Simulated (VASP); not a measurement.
A run of VASP 6.6.1 is set up as follows.

File INCAR:

```
SYSTEM = VMoS3
PREC     = Accurate       ! precision mode
ENCUT    = 500            ! plane-wave cutoff, eV
EDIFF    = 1E-6           ! SCF threshold, eV
ISMEAR   = 0              ! smearing method
SIGMA    = 0.15           ! smearing width, eV
LREAL    = .False.        ! projectors in reciprocal space
LASPH    = .True.         ! aspherical terms in the spheres
NELM     = 200            ! most SCF steps
ALGO     = Normal         ! electronic algorithm
ISIF     = 2              ! what is computed and relaxed
LWAVE    = .False.        ! write WAVECAR
LCHARG   = .True.         ! write CHGCAR
ISPIN    = 2              ! spin polarisation
MAGMOM   = 2 1 0 0 0      ! initial moments
LORBIT   = 11             ! projections on sites
LMAXMIX  = 4              ! l up to which the mixer works
GGA      = PE             ! functional
LELF     = .True.         ! ELF
LVHAR    = .True.       
NBANDS   = 34             ! bands
GGA_COMPAT= .False.
```

KPOINTS

```
Automatic mesh
0
Gamma
  3 3 3
  0 0 0
```

File POSCAR:

```
VMoS3
1.0
    4.5706451167      0.0000000000      0.0000000000
    0.0000000000      4.5706451167      0.0000000000
    0.0000000000      0.0000000000      4.5706451167
V Mo S
1 1 3
Direct
    0.0000000000      0.0000000000      0.0000000000
    0.5000000000      0.5000000000      0.5000000000
    0.5000000000      0.0000000000      0.0000000000
    0.0000000000      0.5000000000      0.0000000000
    0.0000000000      0.0000000000      0.5000000000
```

Potentials or basis: VASP PAW PBE potentials, release 64 (V_sv, Mo_sv, S).

Command:

```bash
$ cat potpaw_PBE.64/V_sv/POTCAR potpaw_PBE.64/Mo_sv/POTCAR potpaw_PBE.64/S/POTCAR > POTCAR
$ mpirun -np 1 vasp_std > vasp.out
```

Q: What does it give for the pressure?

A: -0.7 GPa.

Q: What does it give for the net moment?

A: 4.32 μB per cell.

Q: What does it give for the site moments?

A: V +0.87; Mo +3.38; S -0.15 μB.

Caveat: the k points lie up to 0.46 Å⁻¹ apart.

Timing: the PBE single point behind this (5 atoms in its input) needed 55 s of wall time on one MPI rank of Intel Xeon 8481C. The host was shared, so the time is rough.
